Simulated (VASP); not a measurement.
# Si7N in VASP: further runs

Si7N is run at these levels: PBE; tasks: relaxation of cell and atoms, single point.

All numbers are computed with VASP 6.6.1; they aren't measurements. Logs are shortened: lines on timing, memory, paths and dates and some standing lists are left out, and cuts for length are marked.

### Step 1. The cell of the first run

It takes space group P-43m (No. 215, cubic). Conventional cell: a = 5.194 Å, b = 5.194 Å, c = 5.194 Å, α = 90.00°, β = 90.00°, γ = 90.00°. Si (site symmetry 3m) has 1 N at 2.03 Å and 3 Si at 2.33 Å within 2.7 Å. Si (site symmetry -42m) has 4 Si at 2.33 Å within 3.1 Å. N (site symmetry -43m) has 4 Si at 2.03 Å within 2.7 Å.

The cell was generated, and may not be a known phase.

### Step 2. Relaxation of cell and atoms, PBE

Input file INCAR:

```
ALGO = Normal
EDIFF = 1E-6
EDIFFG = -0.01
ENCUT = 600
GGA = PE
IBRION = 2
ISIF = 3
ISMEAR = 0
LASPH = True
LCHARG = False
LREAL = False
LWAVE = False
NELM = 100
NSW = 100
PREC = Accurate
SIGMA = 0.1
```

Input file KPOINTS:

```
k-points
0
Gamma
  6 6 6
```

Input file POSCAR:

```
Si7N
1.0
    5.1938963767      0.0000000000      0.0000000000
    0.0000000000      5.1938963767      0.0000000000
    0.0000000000      0.0000000000      5.1938963767
Si N
7 1
Direct
    0.2256516373      0.2256516373      0.2256516373
    0.0000000000      0.5000000000      0.5000000000
    0.5000000000      0.5000000000      0.0000000000
    0.5000000000      0.0000000000      0.5000000000
    0.7743483627      0.2256516373      0.7743483627
    0.7743483627      0.7743483627      0.2256516373
    0.2256516373      0.7743483627      0.7743483627
    0.0000000000      0.0000000000      0.0000000000
```

Potentials or basis: VASP PAW PBE potentials, release 64 (Si, N).

Command:

```sh
> cat potpaw_PBE.64/Si/POTCAR potpaw_PBE.64/N/POTCAR > POTCAR
> mpirun -np 1 vasp_std > vasp.out
```

OUTCAR:

```text
EDIFF = 1E-6
   EDIFFG = -0.01
   ENCUT = 600
   GGA = PE
   IBRION = 2
   ISIF = 3
   ISMEAR = 0
   LASPH = True
   LREAL = False
   NELM = 100
   NSW = 100
   PREC = Accurate

 ion  position               nearest neighbor table
   1  0.226  0.226  0.226-   8 2.03   3 2.33   4 2.33   2 2.33
   2  0.000  0.500  0.500-   1 2.33   5 2.33   6 2.33   7 2.33
   3  0.500  0.500  0.000-   1 2.33   5 2.33   6 2.33   7 2.33
   4  0.500  0.000  0.500-   1 2.33   5 2.33   6 2.33   7 2.33
   5  0.774  0.226  0.774-   8 2.03   3 2.33   4 2.33   2 2.33
   6  0.774  0.774  0.226-   8 2.03   3 2.33   4 2.33   2 2.33
   7  0.226  0.774  0.774-   8 2.03   3 2.33   4 2.33   2 2.33
   8  0.000  0.000  0.000-   1 2.03   5 2.03   6 2.03   7 2.03

  LATTYP: Found a simple cubic cell.
 ALAT       =     5.1938963767

  Lattice vectors:

 A1 = (   5.1938963767,   0.0000000000,   0.0000000000)
 A2 = (   0.0000000000,   5.1938963767,   0.0000000000)
 A3 = (   0.0000000000,   0.0000000000,   5.1938963767)

Analysis of symmetry for initial positions (statically):
=====================================================================
 Subroutine PRICEL returns:
 Original cell was already a primitive cell.

 Routine SETGRP: Setting up the symmetry group for a
 simple cubic supercell.

 Subroutine GETGRP returns: Found 24 space group operations
 (whereof 24 operations were pure point group operations)
 out of a pool of 48 trial point group operations.

The static configuration has the point symmetry T_d .

Analysis of symmetry for dynamics (positions and initial velocities):
=====================================================================
 Subroutine PRICEL returns:
 Original cell was already a primitive cell.

 Routine SETGRP: Setting up the symmetry group for a
 simple cubic supercell.

 Subroutine GETGRP returns: Found 24 space group operations
 (whereof 24 operations were pure point group operations)
 out of a pool of 48 trial point group operations.

The dynamic configuration has the point symmetry T_d .

 Subroutine INISYM returns: Found 24 space group operations
 (whereof 24 operations are pure point group operations),
 and found     1 'primitive' translations

----------------------------------------------------------------------------------------

                                     Primitive cell

  volume of cell :     140.1135

  direct lattice vectors                    reciprocal lattice vectors
     5.193896377  0.000000000  0.000000000     0.192533683  0.000000000  0.000000000
     0.000000000  5.193896377  0.000000000     0.000000000  0.192533683  0.000000000
     0.000000000  0.000000000  5.193896377     0.000000000  0.000000000  0.192533683

  length of vectors
     5.193896377  5.193896377  5.193896377     0.192533683  0.192533683  0.192533683

  position of ions in fractional coordinates (direct lattice)
     0.225651637  0.225651637  0.225651637
     0.000000000  0.500000000  0.500000000
     0.500000000  0.500000000  0.000000000
     0.500000000  0.000000000  0.500000000
     0.774348363  0.225651637  0.774348363
     0.774348363  0.774348363  0.225651637
     0.225651637  0.774348363  0.774348363
     0.000000000  0.000000000  0.000000000

  ion indices of the primitive-cell ions
   primitive index   ion index
                 1           1
                 2           2
                 3           3
                 4           4
                 5           5
                 6           6
                 7           7
                 8           8

----------------------------------------------------------------------------------------

 KPOINTS: k-points

Automatic generation of k-mesh.
 Grid dimensions read from file:
 generate k-points for:    6    6    6

 Generating k-lattice:

  Cartesian coordinates                     Fractional coordinates (reciprocal lattice)
     0.032088947  0.000000000  0.000000000     0.166666667  0.000000000  0.000000000
     0.000000000  0.032088947  0.000000000     0.000000000  0.166666667  0.000000000
     0.000000000  0.000000000  0.032088947     0.000000000  0.000000000  0.166666667

  Length of vectors
     0.032088947  0.032088947  0.032088947

  Shift w.r.t. Gamma in fractional coordinates (k-lattice)
     0.000000000  0.000000000  0.000000000

 Subroutine IBZKPT returns following result:
 ===========================================

 Found     20 irreducible k-points:

 Following reciprocal coordinates:
            Coordinates               Weight
  0.000000  0.000000  0.000000      1.000000
  0.166667  0.000000  0.000000      6.000000
  0.333333  0.000000  0.000000      6.000000
  0.500000  0.000000  0.000000      3.000000
  0.166667  0.166667  0.000000     12.000000
  0.333333  0.166667  0.000000     24.000000
[... 12 lines left out ...]
  0.500000  0.500000  0.333333      6.000000
  0.500000  0.500000  0.500000      1.000000
   k-points           NKPTS =     20   k-points in BZ     NKDIM =     20   number of bands    NBANDS=     21
   number of dos      NEDOS =    301   number of ions     NIONS =      8
   total plane-waves  NPLWV =  74088
   dimension x,y,z NGX =    42 NGY =   42 NGZ =   42
   dimension x,y,z NGXF=    84 NGYF=   84 NGZF=   84
   ions per type =               7   1
   NGX,Y,Z   is equivalent  to a cutoff of  13.44, 13.44, 13.44 a.u.
   NGXF,Y,Z  is equivalent  to a cutoff of  26.89, 26.89, 26.89 a.u.
 SYSTEM =  unknown system
   PREC   = accura    normal or accurate (medium, high low for compatibility)
   ISTART =      0    job   : 0-new  1-cont  2-samecut
   ICHARG =      2    charge: 1-file 2-atom 10-const
   ISPIN  =      1    spin polarized calculation?
   LNONCOLLINEAR =      F non collinear calculations
   LSORBIT =      F    spin-orbit coupling
   LASPH  =      T    aspherical Exc in radial PAW
   ENCUT  =  600.0 eV  44.10 Ry    6.64 a.u.  10.37 10.37 10.37*2*pi/ulx,y,z
   NELM   =    100;   NELMIN=  2; NELMDL= -5     # of ELM steps
   EDIFF  = 0.1E-05   stopping-criterion for ELM
   LREAL  =      F    real-space projection
   EDIFFG = -.1E-01   stopping-criterion for IOM
   NSW    =    100    number of steps for IOM
   IBRION =      2    ionic relax: 0-MD 1-quasi-New 2-CG
   NFREE  =      1    steps in history (QN), initial steepest desc. (CG)
   ISIF   =      3    stress and relaxation
   ISYM   =      2    0-nonsym 1-usesym 2-fastsym
   POTIM  = 0.5000    time-step for ionic-motion
   TEBEG  =    0.0;   TEEND  =   0.0 temperature during run
   PSTRESS=    0.0 pullay stress
   NELECT =      33.0000    total number of electrons
   NUPDOWN=      -1.0000    fix difference up-down
   EMIN   =  10.00;   EMAX   =-10.00  energy-range for DOS
   EFERMI =   0.00;   METHOD = LEGACY
   ISMEAR =     0;   SIGMA  =   0.10  broadening in eV -4-tet -1-fermi 0-gaus
   EFERMI_NEDOS =   21; number of points for ismear=-14 and -15
   IALGO  =     38    algorithm
   IMIX   =      4    mixing-type and parameters
     AMIX     =   0.40;   BMIX     =  1.00
     AMIX_MAG =   1.60;   BMIX_MAG =  1.00
  volume/ion in A,a.u.               =      17.51       118.19
  Fermi-wavevector in a.u.,A,eV,Ry     =   1.011004  1.910520 13.906910  1.022129
  Thomas-Fermi vector in A             =   2.144027
   LORBIT       =      0    0 simple, 1 ext, 2 COOP (PROOUT), +10 PAW based schemes
   GGA     = PE    functional components
   LHFCALC =     F    Hartree Fock is set to
   AEXX    =    0.0000 exact exchange contribution
   IVDW    =     0    specifies the selected vdW correction
   LEPSILON=     F    determine dielectric tensor
   LRPA    =     F    only Hartree local field effects (RPA)
 conjugate gradient relaxation of ions
 non-spin polarized calculation
 Gauss-broadening in eV      SIGMA  =   0.10
  energy-cutoff  :      600.00
  volume of cell :      140.11
 maximum number of plane-waves:      4700
 NGX is ok and might be reduce to    42

--------------------------------------- Ionic step        1  -------------------------------------------

 number of electron      33.0000002 magnetization

 Free energy of the ion-electron system (eV)
  ---------------------------------------------------
  ext. energy  EPLUGINS =         0.00000000
  ---------------------------------------------------
  free energy    TOTEN  =       -45.12663577 eV

  energy without entropy =      -45.10890997  energy(sigma->0) =      -45.11777287

------------------------ aborting loop because EDIFF is reached ----------------------------------------

  FORCE on cell =-STRESS in cart. coord.  units (eV):
  Direction    XX          YY          ZZ          XY          YZ          ZX
  --------------------------------------------------------------------------------------
  -------------------------------------------------------------------------------------
  Total       -0.2061571     -0.2061571     -0.2061571      0.0000000      0.0000000      0.0000000
  in kB       -2.3573765     -2.3573765     -2.3573765      0.0000000      0.0000000      0.0000000
  external PRESSURE =      -2.3573765 kB  Pullay stress =       0.0000000 kB
[... 111 lines left out ...]
  energy  without entropy=      -45.1101509203  energy(sigma->0) =      -45.11897879

--------------------------------------- Ionic step        4  -------------------------------------------

 number of electron      33.0000002 magnetization

 Free energy of the ion-electron system (eV)
  ---------------------------------------------------
  ext. energy  EPLUGINS =         0.00000000
  ---------------------------------------------------
  free energy    TOTEN  =       -45.12796175 eV

  energy without entropy =      -45.11042796  energy(sigma->0) =      -45.11919485

 E-fermi :   6.6951     XC(G=0):  -9.8232

 val. band max:        6.6836667169   @ k =   0.5000   0.3333   0.1667
 cond. band min:       6.7179044816   @ k =   0.3333   0.1667   0.1667
 fundamental gap:      0.0342377648
 Fermi energy:         6.6950572748

 k-point     1 :       0.0000    0.0000    0.0000
  band No.  band energies     occupation
      1      -9.7658      2.00000
      2      -4.7869      2.00000
      3      -1.8483      2.00000
      4      -1.8483      2.00000
      5      -1.8483      2.00000
      6      -1.2619      2.00000
[... 504 lines left out ...]
  FREE ENERGIE OF THE ION-ELECTRON SYSTEM (eV)
  ---------------------------------------------------
  free  energy   TOTEN  =       -45.1279617504 eV

  energy  without entropy=      -45.1104279553  energy(sigma->0) =      -45.11919485

 reached required accuracy - stopping structural energy minimisation
```

Run time: 98 s. Hardware: 1 thread of AMD EPYC 9R45 (Zen 5), shared host; peak memory 0.25 GiB.

Results:

- Free energy: -45.1280 eV
- Relaxed volume: 17.46 Å³/atom
- Relaxed cell: a = 5.189 Å, b = 5.189 Å, c = 5.189 Å, α = 90.00°, β = 90.00°, γ = 90.00°
- Space group after relaxing (to 0.1 Å): P-43m (No. 215)
- Energy gained by relaxing: 0.2 meV/atom
- Ionic steps: 4
- Pressure after relaxing: 0.0 GPa
- Largest force after relaxing: 0.006 eV/Å
- Band gap on the k mesh: zero (an odd number of electrons rules out a gap without spin polarisation)

Forces in eV/Å, atoms in the order of the input:
```
Si   0.003  0.003  0.003
Si   0.000  0.000  0.000
Si   0.000  0.000  0.000
Si   0.000  0.000  0.000
Si  -0.003  0.003 -0.003
Si  -0.003 -0.003  0.003
Si   0.003 -0.003 -0.003
N    0.000  0.000  0.000
```

Step by step:
```tsv
step	energy change (eV)	largest force (eV/Å)	pressure (GPa)	volume (Å³)
1	0.0000	0.0785	-0.24	140.11
2	-0.0011	0.0367	0.08	139.59
3	-0.0012	0.0286	0.13	139.50
4	-0.0013	0.0058	-0.02	139.69
```

Final structure:
```
Si N
1.0
     5.18863    0.00000    0.00000
     0.00000    5.18863    0.00000
     0.00000    0.00000    5.18863
Si N
7 1
Direct
  0.22491 0.22491 0.22491
  0.00000 0.50000 0.50000
  0.50000 0.50000 0.00000
  0.50000 0.00000 0.50000
  0.77509 0.22491 0.77509
  0.77509 0.77509 0.22491
  0.22491 0.77509 0.77509
  0.00000 0.00000 0.00000
```

Caveat: an odd number of electrons without spin polarisation forces a metal; a magnetic or distorted state may lie lower.

[end of part 1 of 2]

The gap in the log of VASP goes by the Fermi energy; the results here count the filled bands.